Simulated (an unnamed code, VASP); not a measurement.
One calculation of CaOs, two programs

```
CELL_PARAMETERS angstrom
1.80160 1.04016 5.12132
-1.80160 1.04016 5.12132
0.00000 -2.08031 5.12132
ATOMIC_POSITIONS crystal
Ca 0.00000 0.00000 0.00000
Os 0.50000 0.50000 0.50000
```

Alike in both runs: task single point; functional PBE; k mesh 6 × 6 × 6; occupations gaussian, width 0.1 eV; no spin polarisation.

```csv
,VASP,unnamed code
version,VASP 6.6.1,unnamed code
potentials or method,"VASP PAW PBE potentials, release 64 (Ca_sv, Os)","scalar-relativistic, plane waves, PAW"
plane-wave cutoff (eV),520,420
valence electrons in the cell,18,26
```

|  | VASP | unnamed code | unnamed code less VASP |
| --- | --- | --- | --- |
| gap on the k mesh at the Fermi level (eV) | none | none | - |
| pressure (GPa) | -16.1 | -16.2 | -0.04 |
| traceless stress, the component that is largest in VASP (GPa) | -1.25 | -1.12 | +0.136 |

A gap of «none» marks a metal or a gap that the smearing closes. VASP's potentials hold 18 valence electrons a cell and the unnamed code's 26, so a difference there can come from the potentials and not from the codes.

Spin-orbit coupling is off throughout.

Time and hardware:

- unnamed code: 2.8 s of wall time on 1 thread of an Arm Neoverse V1, started by `dft run input.yaml --threads 1 --pin off --max-ram 2048MiB --backend cpu --events-out ev --progress --plain --runs-dir out`.

Each time is that of a single run on a shared host, so it is rough. A time includes anything else that the run computed. The unnamed code was a development build. These times show the scale of the cost.
